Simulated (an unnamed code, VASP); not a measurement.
Ge in VASP and in the unnamed code

File INCAR:

```
SYSTEM = Ge
PREC     = Accurate       ! precision mode
ENCUT    = 600            ! plane-wave cutoff, eV
EDIFF    = 1E-7           ! SCF threshold, eV
ISMEAR   = 0              ! smearing method
SIGMA    = 0.1            ! smearing width, eV
LREAL    = .False.        ! projectors in reciprocal space
LASPH    = .True.         ! aspherical terms in the spheres
NELM     = 80             ! most SCF steps
ALGO     = Normal         ! electronic algorithm
ISIF     = 3              ! what is computed and relaxed
LWAVE    = .False.        ! write WAVECAR
LCHARG   = .False.        ! write CHGCAR
GGA      = PE             ! functional
IBRION   = 2              ! ionic algorithm
NSW      = 90             ! ionic steps
EDIFFG   = -0.04          ! ionic threshold
```

Contents of KPOINTS:

```
regular mesh
0
Gamma
  6 6 4
  0 0 0
```

The input POSCAR:

```
Ge
1.0
    1.9317783600     -4.6106867500      0.0000000000
    1.9317783600      4.6106867500      0.0000000000
    0.0000000000      0.0000000000      5.4566727200
Ge
4
Direct
    0.5000000000      0.5000000000      0.7895990000
    0.5000000000      0.5000000000      0.2104010000
    0.3173019000      0.6826981000      0.5000000000
    0.6826981000      0.3173019000      0.5000000000
```

Input for the unnamed code:

```yaml
crystal:
  lattice:
    - [1.93177836, -4.61068675, 0.0]
    - [1.93177836, 4.61068675, 0.0]
    - [0.0, 0.0, 5.45667272]
  atoms:
    - { symbol: Ge, position: [0.5, 0.5, 0.789599] }
    - { symbol: Ge, position: [0.5, 0.5, 0.210401] }
    - { symbol: Ge, position: [0.3173019, 0.6826981, 0.5] }
    - { symbol: Ge, position: [0.6826981, 0.3173019, 0.5] }
basis:
  ecutwfc: 420
kpoints:
  mp_grid: { grid: [6, 6, 4] }
hamiltonian:
  xc: pbe
scf:
  occupations: { method: gaussian, width: 0.1 }
  lower_state_search: "off"
output:
  forces: true
  stress: true
  eigenvalues: true
relax:
  adjacent_minimum: "off"
  f_tol: 0.04
  max_steps: 70
  cell: { stress_tol: 0.4 }
```

Alike in both runs: task relaxation of cell and atoms; functional PBE; k mesh 6 × 6 × 4; occupations gaussian, width 0.1 eV; no spin polarisation.

|  | VASP | unnamed code |
| --- | --- | --- |
| version | VASP 6.6.1 | unnamed code |
| potentials or method | VASP PAW PBE potentials, release 64 (Ge_d), cutoff 600 eV | scalar-relativistic, plane waves, PAW |
| valence electrons in the cell | 56 | 56 |

VASP gave:

| Quantity | Value |
| --- | --- |
| gap on the k mesh at the Fermi level, each at its own relaxed structure (eV) | none |
| relaxed volume (Å³/atom) | 29.25 |
| relaxed length of the cell vector where the two differ most in proportion (Å) | 5.696 |

**Question.** What did the unnamed code give for the same quantities?

**Answer.** gap on the k mesh at the Fermi level, each at its own relaxed structure (eV): none; relaxed volume (Å³/atom): 29.20; relaxed length of the cell vector where the two differ most in proportion (Å): 5.713.

A gap of «none» marks a metal or a gap that the smearing closes.

Noted on VASP's run: the volume moved by over 15 %.

How long it took:

|  | VASP | unnamed code |
| --- | --- | --- |
| wall time | not given | 65 s |
| run on | 1 core | 1 thread |
| processor | AMD EPYC 9R45 (Zen 5) | Arm Neoverse V1 |
| launch command | `mpirun -np 1 vasp_std > vasp.out` | `dft run input.yaml --threads 1 --pin off --max-ram 2560MiB --backend cpu --events-out ev --progress --plain --runs-dir out` |

Each run was timed once on a host shared with other jobs, which can slow it. The unnamed code's time covers its whole relaxation, of 8 steps. The unnamed code was a development build.
